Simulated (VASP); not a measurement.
# SiO2 (P4_2/mnm) in VASP: a series of runs, part 2 of 2

VASP 6.6.1. The steps go on from the part before.

## Step 3: Single point, r2SCAN

File POSCAR:

```
SiO2
1.0
    4.1847652134      0.0000000000      0.0000000000
    0.0000000000      4.1847652134      0.0000000000
    0.0000000000      0.0000000000      2.6684166556
Si O
2 4
Direct
    0.0000000000      0.0000000000      0.0000000000
    0.5000000000      0.5000000000      0.5000000000
    0.3061025507      0.3061025507      0.0000000000
    0.1938974493      0.8061025507      0.5000000000
    0.6938974493      0.6938974493      0.0000000000
    0.8061025507      0.1938974493      0.5000000000
```

File INCAR.step1:

```
PREC     = Accurate       # precision mode
ENCUT    = 520            # plane-wave cutoff, eV
ISMEAR   = 0              # smearing method
SIGMA    = 0.02           # smearing width, eV
LREAL    = False          # projectors in reciprocal space
LASPH    = True           # aspherical terms in the spheres
NELM     = 80             # most SCF steps
NBANDS   = 25             # bands
GGA      = PE             # functional
ALGO     = Normal         # electronic algorithm
EDIFF    = 1E-4           # SCF threshold, eV
LWAVE    = True           # write WAVECAR
LCHARG   = False          # write CHGCAR
```

File INCAR.step2:

```
PREC     = Accurate       # precision mode
ENCUT    = 520            # plane-wave cutoff, eV
EDIFF    = 1E-6           # SCF threshold, eV
ISMEAR   = 0              # smearing method
SIGMA    = 0.02           # smearing width, eV
LREAL    = False          # projectors in reciprocal space
LASPH    = True           # aspherical terms in the spheres
NELM     = 80             # most SCF steps
ALGO     = Normal         # electronic algorithm
ISIF     = 2              # what is computed and relaxed
LWAVE    = False          # write WAVECAR
LCHARG   = True           # write CHGCAR
METAGGA  = R2SCAN         # meta-GGA
LMIXTAU  = True         
LELF     = True           # ELF
LVHAR    = True         
NBANDS   = 25             # bands
ISTART   = 1
```

File KPOINTS:

```
regular mesh
0
Gamma
  6 6 8
```

Potentials or basis: VASP PAW PBE potentials, release 64 (Si, O).

Launch:

```console
> cat potpaw_PBE.64/Si/POTCAR potpaw_PBE.64/O/POTCAR > POTCAR
> cp INCAR.step1 INCAR
> mpirun -np 1 vasp_std > vasp.out
> cp INCAR.step2 INCAR
> mpirun -np 1 vasp_std > vasp.out
```

OUTCAR:

```text
PREC = Accurate
   ENCUT = 520
   EDIFF = 1E-6
   ISMEAR = 0
   LREAL = False
   LASPH = True
   NELM = 80
   ISIF = 2
   METAGGA = R2SCAN
   ISTART = 1

 ion  position               nearest neighbor table
   1  0.000  0.000  0.000-   4 1.76   6 1.76   4 1.76   6 1.76   5 1.81   3 1.81
   2  0.500  0.500  0.500-   3 1.76   5 1.76   3 1.76   5 1.76   4 1.81   6 1.81
   3  0.306  0.306  0.000-   2 1.76   2 1.76   1 1.81
   4  0.194  0.806  0.500-   1 1.76   1 1.76   2 1.81
   5  0.694  0.694  0.000-   2 1.76   2 1.76   1 1.81
   6  0.806  0.194  0.500-   1 1.76   1 1.76   2 1.81

  LATTYP: Found a simple tetragonal cell.
 ALAT       =     4.1847652134
 C/A-ratio  =     0.6376502670

  Lattice vectors:

 A1 = (   4.1847652134,   0.0000000000,   0.0000000000)
 A2 = (   0.0000000000,   4.1847652134,   0.0000000000)
 A3 = (   0.0000000000,   0.0000000000,   2.6684166556)

Analysis of symmetry for initial positions (statically):
=====================================================================
 Subroutine PRICEL returns:
 Original cell was already a primitive cell.
[... 184 lines left out ...]
 cond. band min:      14.3089389578   @ k =   0.0000   0.0000   0.0000
 fundamental gap:      6.5158157470
 Fermi energy:         8.0049118951

 k-point     1 :       0.0000    0.0000    0.0000
  band No.  band energies     occupation
      1     -15.7426      2.00000
      2     -12.1573      2.00000
      3     -12.1573      2.00000
      4     -11.8981      2.00000
      5      -3.2403      2.00000
      6       1.2850      2.00000
[... 661 lines left out ...]
     24      21.8353      0.00000
     25      22.6289      0.00000

 [... further k-points ...]

------------------------ aborting loop because EDIFF is reached ----------------------------------------

  FORCE on cell =-STRESS in cart. coord.  units (eV):
  Direction    XX          YY          ZZ          XY          YZ          ZX
  --------------------------------------------------------------------------------------
  -------------------------------------------------------------------------------------
  Total        0.0587349      0.0587349      0.3364782      0.0000000      0.0000000      0.0000000
  in kB        2.0137739      2.0137739     11.5364374      0.0000000      0.0000000      0.0000000
  external PRESSURE =       5.1879951 kB  Pullay stress =       0.0000000 kB

 VOLUME and BASIS-vectors are now :
 -----------------------------------------------------------------------------
  energy-cutoff  :      520.00
  volume of cell :       46.73
      direct lattice vectors                 reciprocal lattice vectors
     4.184765213  0.000000000  0.000000000     0.238962032  0.000000000  0.000000000
     0.000000000  4.184765213  0.000000000     0.000000000  0.238962032  0.000000000
     0.000000000  0.000000000  2.668416656     0.000000000  0.000000000  0.374754069

 POSITION                                       TOTAL-FORCE (eV/Angst)
 -----------------------------------------------------------------------------------
      0.00000      0.00000      0.00000         0.000000      0.000000      0.000000
      2.09238      2.09238      1.33421         0.000000      0.000000      0.000000
      1.28097      1.28097      0.00000        -0.016899     -0.016899     -0.000000
      0.81142      3.37335      1.33421         0.016899     -0.016899      0.000000
      2.90380      2.90380      0.00000         0.016899      0.016899      0.000000
      3.37335      0.81142      1.33421        -0.016899      0.016899      0.000000
 -----------------------------------------------------------------------------------
    total drift:                                0.000000     -0.000000     -0.000000

  FREE ENERGIE OF THE ION-ELECTRON SYSTEM (eV)
  ---------------------------------------------------
  free  energy   TOTEN  =       -58.7855186969 eV

  energy  without entropy=      -58.7855186969  energy(sigma->0) =      -58.78551870
```

OSZICAR.step1:

```text
N       E                     dE             d eps       ncg     rms          rms(c)
DAV:   1     0.133854146289E+03    0.13385E+03   -0.17604E+04  2524   0.123E+03
DAV:   2    -0.442129613827E+02   -0.17807E+03   -0.17121E+03  3140   0.278E+02
DAV:   3    -0.508633129578E+02   -0.66504E+01   -0.66230E+01  3326   0.516E+01
DAV:   4    -0.509059421040E+02   -0.42629E-01   -0.42617E-01  2916   0.474E+00
DAV:   5    -0.509062940899E+02   -0.35199E-03   -0.35191E-03  3355   0.409E-01    0.176E+01
DAV:   6    -0.462073041492E+02    0.46990E+01   -0.13196E+01  3131   0.244E+01    0.805E+00
DAV:   7    -0.462477607588E+02   -0.40457E-01   -0.76588E-01  3163   0.510E+00    0.294E+00
DAV:   8    -0.462619576211E+02   -0.14197E-01   -0.25648E-02  3094   0.139E+00    0.109E+00
DAV:   9    -0.462685594331E+02   -0.66018E-02   -0.95668E-03  3160   0.829E-01    0.264E-01
DAV:  10    -0.462687650339E+02   -0.20560E-03   -0.44713E-04  3088   0.152E-01    0.428E-02
DAV:  11    -0.462687473419E+02    0.17692E-04   -0.73577E-05  1963   0.639E-02
   1 F= -.46268747E+02 E0= -.46268747E+02  d E =-.912332E-27
```

Wall time 3.4 min (1 thread of AMD EPYC 7R43 (Zen 3), shared host); peak memory 0.15 GiB.

What came out:

```
Free energy            : -58.7855 eV
Pressure               : 0.5 GPa
Largest force          : 0.024 eV/Å
Band gap on the k mesh : 6.52 eV
```

Forces in eV/Å, atoms in the order of the input:
```
Si   0.000  0.000  0.000
Si   0.000  0.000  0.000
O   -0.017 -0.017  0.000
O    0.017 -0.017  0.000
O    0.017  0.017  0.000
O   -0.017  0.017  0.000
```

Stress tensor (GPa, compression positive):
```
0.20 0.00 0.00
0.00 0.20 0.00
0.00 0.00 1.15
```

Levels at points of the mesh, in eV from the valence-band top:
```
           k point  band 13  band 14  band 15  band 16  band 17  band 18  band 19  band 20
(0.00, 0.00, 0.00)    -2.52    -0.88    -0.88     0.00     6.52     7.64     9.48     9.48
(0.50, 0.00, 0.00)    -2.72    -2.72    -1.08    -1.08     8.70     8.70    10.06    10.06
(0.50, 0.50, 0.00)    -2.68    -2.68    -2.32    -2.32     8.40     8.40    11.05    11.05
(0.00, 0.00, 0.50)    -3.11    -3.11    -2.71    -2.71    10.14    10.14    13.74    13.74
(0.50, 0.00, 0.50)    -2.31    -2.31    -1.80    -1.80     9.81     9.81    10.89    10.89
(0.50, 0.50, 0.50)    -1.79    -1.79    -1.60    -1.60     8.16     8.16    12.00    12.00
```

Caveat: the PAW data sets were made with another functional, which shifts forces and pressure a little.
